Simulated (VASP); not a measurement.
# Ge (Fd-3m) in VASP: single point with PBEsol

Aim: the single point of Ge with PBEsol.

Program: VASP 6.6.1. These are calculated values, not measurements. Logs are shortened: lines on timing, memory, paths and dates and some standing lists are left out, and cuts for length are marked.

### 1 The cell of the first run

It takes space group Fd-3m (No. 227, cubic). The conventional cell has a = 5.676 Å, b = 5.676 Å, c = 5.676 Å, α = 90.00°, β = 90.00°, γ = 90.00°. Ge (site symmetry -43m) has 4 Ge at 2.46 Å within 3.2 Å.

### 2 Single point, PBEsol

Contents of INCAR:

```
  ALGO = Normal
  EDIFF = 1E-6
  ENCUT = 500
  GGA = PS
  GGA_COMPAT = False
  ISIF = 2
  ISMEAR = 0
  LASPH = True
  LCHARG = True
  LELF = True
  LREAL = False
  LVHAR = True
  LWAVE = False
  NBANDS = 21
  NELM = 120
  PREC = Accurate
  SIGMA = 0.01
```

Contents of KPOINTS:

```
k-points
0
Gamma
  12 12 12
```

Contents of POSCAR:

```
Ge
1.0
    0.0000000000      2.8378653514      2.8378653514
    2.8378653514      0.0000000000      2.8378653514
    2.8378653514      2.8378653514      0.0000000000
Ge
2
Direct
    0.0000000000      0.0000000000      0.0000000000
    0.2500000000      0.2500000000      0.2500000000
```

Potentials or basis: VASP PAW PBE potentials, release 64 (Ge_d).

On the command line:

```sh
$ cat potpaw_PBE.64/Ge_d/POTCAR > POTCAR
$ mpirun -np 1 vasp_std > vasp.out
```

OUTCAR:

```text
EDIFF = 1E-6
   ENCUT = 500
   GGA = PS
   ISIF = 2
   ISMEAR = 0
   LASPH = True
   LREAL = False
   NELM = 120
   PREC = Accurate

 ion  position               nearest neighbor table
   1  0.000  0.000  0.000-   2 2.46   2 2.46   2 2.46   2 2.46
   2  0.250  0.250  0.250-   1 2.46   1 2.46   1 2.46   1 2.46

  LATTYP: Found a face centered cubic cell.
 ALAT       =     5.6757307028

  Lattice vectors:

 A1 = (   0.0000000000,   2.8378653514,   2.8378653514)
 A2 = (   2.8378653514,   0.0000000000,   2.8378653514)
 A3 = (   2.8378653514,   2.8378653514,   0.0000000000)

Analysis of symmetry for initial positions (statically):
=====================================================================
 Subroutine PRICEL returns:
 Original cell was already a primitive cell.

 Routine SETGRP: Setting up the symmetry group for a
 face centered cubic supercell.

 Subroutine GETGRP returns: Found 48 space group operations
 (whereof 24 operations were pure point group operations)
 out of a pool of 48 trial point group operations.

The static configuration has the point symmetry T_d .
 The point group associated with its full space group is O_h .

Analysis of symmetry for dynamics (positions and initial velocities):
=====================================================================
 Subroutine PRICEL returns:
 Original cell was already a primitive cell.

 Routine SETGRP: Setting up the symmetry group for a
 face centered cubic supercell.

 Subroutine GETGRP returns: Found 48 space group operations
 (whereof 24 operations were pure point group operations)
 out of a pool of 48 trial point group operations.

The dynamic configuration has the point symmetry T_d .
 The point group associated with its full space group is O_h .

 Subroutine INISYM returns: Found 48 space group operations
 (whereof 24 operations are pure point group operations),
 and found     1 'primitive' translations

----------------------------------------------------------------------------------------

                                     Primitive cell

  volume of cell :      45.7094

  direct lattice vectors                    reciprocal lattice vectors
     0.000000000  2.837865351  2.837865351    -0.176188768  0.176188768  0.176188768
     2.837865351  0.000000000  2.837865351     0.176188768 -0.176188768  0.176188768
     2.837865351  2.837865351  0.000000000     0.176188768  0.176188768 -0.176188768

  length of vectors
     4.013347668  4.013347668  4.013347668     0.305167898  0.305167898  0.305167898

  position of ions in fractional coordinates (direct lattice)
     0.000000000  0.000000000  0.000000000
     0.250000000  0.250000000  0.250000000

  ion indices of the primitive-cell ions
   primitive index   ion index
                 1           1
                 2           2

----------------------------------------------------------------------------------------

 KPOINTS: k-points

Automatic generation of k-mesh.
 Grid dimensions read from file:
 generate k-points for:   12   12   12

 Generating k-lattice:

  Cartesian coordinates                     Fractional coordinates (reciprocal lattice)
    -0.014682397  0.014682397  0.014682397     0.083333333  0.000000000  0.000000000
     0.014682397 -0.014682397  0.014682397     0.000000000  0.083333333  0.000000000
     0.014682397  0.014682397 -0.014682397     0.000000000  0.000000000  0.083333333

  Length of vectors
     0.025430658  0.025430658  0.025430658

  Shift w.r.t. Gamma in fractional coordinates (k-lattice)
     0.000000000  0.000000000  0.000000000

 Subroutine IBZKPT returns following result:
 ===========================================

 Found     72 irreducible k-points:

 Following reciprocal coordinates:
            Coordinates               Weight
  0.000000  0.000000  0.000000      1.000000
  0.083333  0.000000  0.000000      8.000000
  0.166667  0.000000  0.000000      8.000000
  0.250000  0.000000  0.000000      8.000000
  0.333333  0.000000  0.000000      8.000000
  0.416667  0.000000  0.000000      8.000000
[... 16 lines left out ...]
  0.500000  0.166667  0.000000     24.000000
 -0.416667  0.166667  0.000000     24.000000
 [... further k-points ...]
   k-points           NKPTS =     72   k-points in BZ     NKDIM =     72   number of bands    NBANDS=     21
   number of dos      NEDOS =    301   number of ions     NIONS =      2
   total plane-waves  NPLWV =  27000
   dimension x,y,z NGX =    30 NGY =   30 NGZ =   30
   dimension x,y,z NGXF=    60 NGYF=   60 NGZF=   60
   ions per type =               2
   NGX,Y,Z   is equivalent  to a cutoff of  12.43, 12.43, 12.43 a.u.
   NGXF,Y,Z  is equivalent  to a cutoff of  24.85, 24.85, 24.85 a.u.
 SYSTEM =  unknown system
   PREC   = accura    normal or accurate (medium, high low for compatibility)
   ISTART =      0    job   : 0-new  1-cont  2-samecut
   ICHARG =      2    charge: 1-file 2-atom 10-const
   ISPIN  =      1    spin polarized calculation?
   LNONCOLLINEAR =      F non collinear calculations
   LSORBIT =      F    spin-orbit coupling
   LASPH  =      T    aspherical Exc in radial PAW
   ENCUT  =  500.0 eV  36.75 Ry    6.06 a.u.   7.32  7.32  7.32*2*pi/ulx,y,z
   NELM   =    120;   NELMIN=  2; NELMDL= -5     # of ELM steps
   EDIFF  = 0.1E-05   stopping-criterion for ELM
   LREAL  =      F    real-space projection
   EDIFFG = 0.1E-04   stopping-criterion for IOM
   NSW    =      0    number of steps for IOM
   IBRION =     -1    ionic relax: 0-MD 1-quasi-New 2-CG
   NFREE  =      0    steps in history (QN), initial steepest desc. (CG)
   ISIF   =      2    stress and relaxation
   ISYM   =      2    0-nonsym 1-usesym 2-fastsym
   POTIM  = 0.5000    time-step for ionic-motion
   TEBEG  =    0.0;   TEEND  =   0.0 temperature during run
   PSTRESS=    0.0 pullay stress
   NELECT =      28.0000    total number of electrons
   NUPDOWN=      -1.0000    fix difference up-down
   EMIN   =  10.00;   EMAX   =-10.00  energy-range for DOS
   EFERMI =   0.00;   METHOD = LEGACY
   ISMEAR =     0;   SIGMA  =   0.01  broadening in eV -4-tet -1-fermi 0-gaus
   EFERMI_NEDOS =   21; number of points for ismear=-14 and -15
   IALGO  =     38    algorithm
   IMIX   =      4    mixing-type and parameters
     AMIX     =   0.40;   BMIX     =  1.00
     AMIX_MAG =   1.60;   BMIX_MAG =  1.00
  volume/ion in A,a.u.               =      22.85       154.23
  Fermi-wavevector in a.u.,A,eV,Ry     =   1.390355  2.627390 26.301248  1.933087
  Thomas-Fermi vector in A             =   2.514298
   LORBIT       =      0    0 simple, 1 ext, 2 COOP (PROOUT), +10 PAW based schemes
   GGA     = PS    functional components
   LHFCALC =     F    Hartree Fock is set to
   AEXX    =    0.0000 exact exchange contribution
   IVDW    =     0    specifies the selected vdW correction
   LEPSILON=     F    determine dielectric tensor
   LRPA    =     F    only Hartree local field effects (RPA)
 non-spin polarized calculation
 Gauss-broadening in eV      SIGMA  =   0.01
  energy-cutoff  :      500.00
  volume of cell :       45.71
 maximum number of plane-waves:      1211
 NGX is ok and might be reduce to    30

 number of electron      28.0000014 magnetization

 Free energy of the ion-electron system (eV)
  ---------------------------------------------------
  ext. energy  EPLUGINS =         0.00000000
  ---------------------------------------------------
  free energy    TOTEN  =        -9.87340662 eV

  energy without entropy =       -9.87339770  energy(sigma->0) =       -9.87340216

 E-fermi :   4.7725     XC(G=0): -10.0839

 val. band max:        4.7694678093   @ k =   0.0000   0.0000   0.0000
 cond. band min:       4.8633085580   @ k =   0.5000   0.0000   0.0000
 fundamental gap:      0.0938407486
 Fermi energy:         4.7725128368

 k-point     1 :       0.0000    0.0000    0.0000
  band No.  band energies     occupation
      1     -19.9797      2.00000
      2     -19.9797      2.00000
      3     -19.9797      2.00000
      4     -19.9437      2.00000
      5     -19.9437      2.00000
      6     -19.7368      2.00000
[... 13 lines left out ...]
     20      14.2242      0.00000
     21      14.2242      0.00000

 k-point     2 :       0.0833    0.0000    0.0000
  band No.  band energies     occupation
      1     -19.9838      2.00000
      2     -19.9838      2.00000
      3     -19.9785      2.00000
      4     -19.9381      2.00000
      5     -19.9381      2.00000
      6     -19.7435      2.00000
[... 13 lines left out ...]
     20      13.6291      0.00000
     21      13.6291      0.00000

 k-point     3 :       0.1667    0.0000    0.0000
  band No.  band energies     occupation
      1     -19.9913      2.00000
      2     -19.9913      2.00000
      3     -19.9754      2.00000
      4     -19.9267      2.00000
      5     -19.9267      2.00000
      6     -19.7536      2.00000
[... 13 lines left out ...]
     20      13.0607      0.00000
     21      13.0607      0.00000

 k-point     4 :       0.2500    0.0000    0.0000
  band No.  band energies     occupation
      1     -19.9974      2.00000
      2     -19.9974      2.00000
      3     -19.9711      2.00000
      4     -19.9158      2.00000
      5     -19.9158      2.00000
      6     -19.7622      2.00000
[... 13 lines left out ...]
     20      13.0370      0.00000
     21      13.0370      0.00000

 k-point     5 :       0.3333    0.0000    0.0000
  band No.  band energies     occupation
      1     -20.0013      2.00000
      2     -20.0013      2.00000
      3     -19.9667      2.00000
      4     -19.9080      2.00000
      5     -19.9080      2.00000
      6     -19.7677      2.00000
[... 13 lines left out ...]
     20      13.6740      0.00000
     21      13.6740      0.00000

 k-point     6 :       0.4167    0.0000    0.0000
  band No.  band energies     occupation
      1     -20.0031      2.00000
      2     -20.0031      2.00000
      3     -19.9634      2.00000
      4     -19.9038      2.00000
      5     -19.9038      2.00000
      6     -19.7703      2.00000
[... 13 lines left out ...]
     20      14.8270      0.00000
     21      14.8270      0.00000

 k-point     7 :       0.5000    0.0000    0.0000
  band No.  band energies     occupation
      1     -20.0036      2.00000
      2     -20.0036      2.00000
      3     -19.9622      2.00000
      4     -19.9026      2.00000
      5     -19.9026      2.00000
      6     -19.7709      2.00000
[... 13 lines left out ...]
     20      15.6770      0.00000
     21      15.8843      0.00000
[... 291 lines left out ...]
      1     -19.9993      2.00000
      2     -19.9940      2.00000
      3     -19.9805      2.00000
      4     -19.9189      2.00000
      5     -19.8930      2.00000
      6     -19.8018      2.00000
[... 13 lines left out ...]
     20      13.8764      0.00000
     21      14.6857      0.00000

 k-point    21 :       0.3333    0.1667    0.0000
  band No.  band energies     occupation
      1     -20.0088      2.00000
      2     -19.9992      2.00000
      3     -19.9691      2.00000
      4     -19.9082      2.00000
      5     -19.8821      2.00000
      6     -19.8116      2.00000
[... 13 lines left out ...]
     20      14.3294      0.00000
     21      14.9930      0.00000

 k-point    22 :       0.4167    0.1667    0.0000
  band No.  band energies     occupation
      1     -20.0160      2.00000
      2     -20.0036      2.00000
      3     -19.9565      2.00000
      4     -19.8982      2.00000
      5     -19.8779      2.00000
      6     -19.8135      2.00000
[... 13 lines left out ...]
     20      14.8583      0.00000
     21      15.8558      0.00000

 k-point    23 :       0.5000    0.1667    0.0000
  band No.  band energies     occupation
      1     -20.0199      2.00000
      2     -20.0070      2.00000
      3     -19.9459      2.00000
      4     -19.8895      2.00000
      5     -19.8813      2.00000
      6     -19.8067      2.00000
[... 13 lines left out ...]
     20      15.6237      0.00000
     21      15.9129      0.00000

 k-point    24 :      -0.4167    0.1667    0.0000
  band No.  band energies     occupation
      1     -20.0201      2.00000
      2     -20.0095      2.00000
      3     -19.9402      2.00000
      4     -19.8904      2.00000
      5     -19.8833      2.00000
      6     -19.7934      2.00000
[... 13 lines left out ...]
     20      14.3695      0.00000
     21      14.9443      0.00000

 [... further k-points ...]

------------------------ aborting loop because EDIFF is reached ----------------------------------------

  FORCE on cell =-STRESS in cart. coord.  units (eV):
  Direction    XX          YY          ZZ          XY          YZ          ZX
  --------------------------------------------------------------------------------------
  -------------------------------------------------------------------------------------
  Total       -0.1378511     -0.1378511     -0.1378511      0.0000000      0.0000000     -0.0000000
  in kB       -4.8318723     -4.8318723     -4.8318723      0.0000000      0.0000000     -0.0000000
  external PRESSURE =      -4.8318723 kB  Pullay stress =       0.0000000 kB

 VOLUME and BASIS-vectors are now :
 -----------------------------------------------------------------------------
  energy-cutoff  :      500.00
  volume of cell :       45.71
      direct lattice vectors                 reciprocal lattice vectors
     0.000000000  2.837865351  2.837865351    -0.176188768  0.176188768  0.176188768
     2.837865351  0.000000000  2.837865351     0.176188768 -0.176188768  0.176188768
     2.837865351  2.837865351  0.000000000     0.176188768  0.176188768 -0.176188768

 POSITION                                       TOTAL-FORCE (eV/Angst)
 -----------------------------------------------------------------------------------
      0.00000      0.00000      0.00000         0.000000      0.000000      0.000000
      1.41893      1.41893      1.41893        -0.000000     -0.000000     -0.000000
 -----------------------------------------------------------------------------------
    total drift:                                0.000000      0.000000      0.000000

  FREE ENERGIE OF THE ION-ELECTRON SYSTEM (eV)
  ---------------------------------------------------
  free  energy   TOTEN  =        -9.8734066241 eV

  energy  without entropy=       -9.8733976969  energy(sigma->0) =       -9.87340216
```

It took 90 s on 1 thread of Intel Xeon 8259CL, shared host; peak memory 0.2 GiB.

Results:

```
Free energy            : -9.8734 eV
Pressure               : -0.5 GPa
Band gap on the k mesh : zero (filled and empty bands touch)
```

Caveat: semilocal functionals underestimate gaps, and a narrow one can read as zero; the PAW data sets were made with another functional, which shifts forces and pressure a little.

The gap in the log of VASP goes by the Fermi energy; the results here count the filled bands.